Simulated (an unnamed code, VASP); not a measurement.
Two plane-wave programs on Cu

```
CELL_PARAMETERS angstrom
0.00000 1.78053 1.78053
1.78053 0.00000 1.78053
1.78053 1.78053 0.00000
ATOMIC_POSITIONS crystal
Cu 0.00000 0.00000 0.00000
```

Alike in both runs: functional r2SCAN; dispersion D4; k mesh 14 × 14 × 14; no spin polarisation.

The unnamed code relaxed the structure, and its values are those at the end. VASP's run is a single point on that final structure, the one shown.

```csv
,VASP,unnamed code
version,VASP 6.6.1,unnamed code
potentials or method,"VASP PAW PBE potentials, release 64 (Cu), cutoff 660 eV","plane waves, PAW"
occupations,"methfessel-paxton of order 1, width 0.1 eV","cold, width 0.1 eV"
valence electrons in the cell,11,19
```

```tsv
	VASP	unnamed code	unnamed code less VASP
pressure (GPa)	0.4	0.0	-0.46
```

VASP's potentials were made for PBE, not for r2SCAN. VASP's potentials hold 11 valence electrons a cell and the unnamed code's 19, so a difference there can come from the potentials and not from the codes.
